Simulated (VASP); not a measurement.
Wanted: the native input for a VASP 6.6.1 run.

```
Task                   : single point
Functional             : r2SCAN
Dispersion             : D3(BJ)
Potentials or basis    : VASP PAW PBE potentials, release 64 (O, H, Mg, Cl)
Cutoff                 : 580 eV
k mesh                 : 1 × 1 × 1
Occupations            : fermi-dirac, width 0.05 eV
Spin                   : no spin polarisation
Dipole correction      : no
Further INCAR settings : ALGO = Normal; EDIFF = 1e-06; NBANDS = 37
```

System: MgH8Cl2O4.

```
CELL_PARAMETERS angstrom
5.70827 0.00000 0.00000
0.00000 5.70827 0.00000
0.00000 0.00000 5.70827
ATOMIC_POSITIONS crystal
O 0.00813 0.75732 0.79975
O 0.66663 0.53661 0.34807
O 0.98708 0.02353 0.30561
O 0.76435 0.34718 0.88692
H 0.14889 0.85954 0.73719
H 0.88334 0.81802 0.69417
H 0.56381 0.65011 0.45834
H 0.58167 0.42552 0.27662
H 0.11025 0.10564 0.21830
H 0.88586 0.11419 0.42190
H 0.71759 0.17023 0.88193
H 0.85821 0.35133 0.75053
Mg 0.89255 0.63823 0.10183
Cl 0.23599 0.46038 0.15676
Cl 0.44737 0.95386 0.50374
```

The input as run:

POSCAR

```
MgH8Cl2O4
1.0
    5.7082670000      0.0000000000      0.0000000000
    0.0000000000      5.7082670000      0.0000000000
    0.0000000000      0.0000000000      5.7082670000
O H Mg Cl
4 8 1 2
Direct
    0.0081285616      0.7573226690      0.7997523592
    0.6666296443      0.5366076955      0.3480741178
    0.9870771637      0.0235272807      0.3056093907
    0.7643475682      0.3471806767      0.8869241751
    0.1488893214      0.8595428350      0.7371939680
   -0.1166553702      0.8180241043      0.6941686505
    0.5638138510      0.6501097443      0.4583352531
    0.5816651534      0.4255231929      0.2766163531
    1.1102493979      0.1056362640      0.2182974272
    0.8858555495      0.1141852685      0.4218968734
    0.7175908205      0.1702267956      0.8819314163
    0.8582114326      0.3513325498      0.7505255098
    0.8925475981      0.6382322341      0.1018347600
    0.2359910635      0.4603849119      0.1567551062
    0.4473687023     -0.0461436019      0.5037430800
```

INCAR.step1

```
PREC     = Accurate       # precision mode
ENCUT    = 580            # plane-wave cutoff, eV
ISMEAR   = -1             # smearing method
SIGMA    = 0.05           # smearing width, eV
LREAL    = False          # projectors in reciprocal space
LASPH    = True           # aspherical terms in the spheres
NELM     = 120            # most SCF steps
NBANDS   = 37             # bands
GGA      = PE             # functional
ALGO     = Normal         # electronic algorithm
EDIFF    = 1E-5           # SCF threshold, eV
LWAVE    = True           # write WAVECAR
LCHARG   = False          # write CHGCAR
GGA_COMPAT= False
```

INCAR.step2

```
PREC     = Accurate       # precision mode
ENCUT    = 580            # plane-wave cutoff, eV
EDIFF    = 1E-6           # SCF threshold, eV
ISMEAR   = -1             # smearing method
SIGMA    = 0.05           # smearing width, eV
LREAL    = False          # projectors in reciprocal space
LASPH    = True           # aspherical terms in the spheres
NELM     = 120            # most SCF steps
ALGO     = Normal         # electronic algorithm
ISIF     = 2              # what is computed and relaxed
LWAVE    = False          # write WAVECAR
LCHARG   = False          # write CHGCAR
METAGGA  = R2SCAN         # meta-GGA
LMIXTAU  = True         
IVDW     = 12             # dispersion correction
VDW_S6   = 1.0          
VDW_S8   = 0.78981345   
VDW_A1   = 0.49484001   
VDW_A2   = 5.73083694   
NBANDS   = 37             # bands
ISTART   = 1            
GGA_COMPAT= False
```

KPOINTS

```
regular mesh
0
Gamma
  1 1 1
```

Potentials or basis: VASP PAW PBE potentials, release 64 (O, H, Mg, Cl).

The run is started by

```console
$ cat potpaw_PBE.64/O/POTCAR potpaw_PBE.64/H/POTCAR potpaw_PBE.64/Mg/POTCAR potpaw_PBE.64/Cl/POTCAR > POTCAR
$ cp INCAR.step1 INCAR
$ mpirun -np 1 vasp_gam > vasp.out
$ cp INCAR.step2 INCAR
$ mpirun -np 1 vasp_gam > vasp.out
```

Results of the run:

```
Pressure                   : -1.2 GPa
Largest force              : 6.305 eV/Å
Dispersion energy per atom : -0.032 eV
```

Caveat: the k points lie up to 1.10 Å⁻¹ apart, too coarse for converged energies, forces and pressures; the atoms stand as in a frame of molecular dynamics; the PAW data sets were made with another functional, which shifts forces and pressure a little.

Wall time 90 s on 1 thread of Intel(R) Xeon(R) Processor (Emerald Rapids) (shared host), peak memory 0.34 GiB.
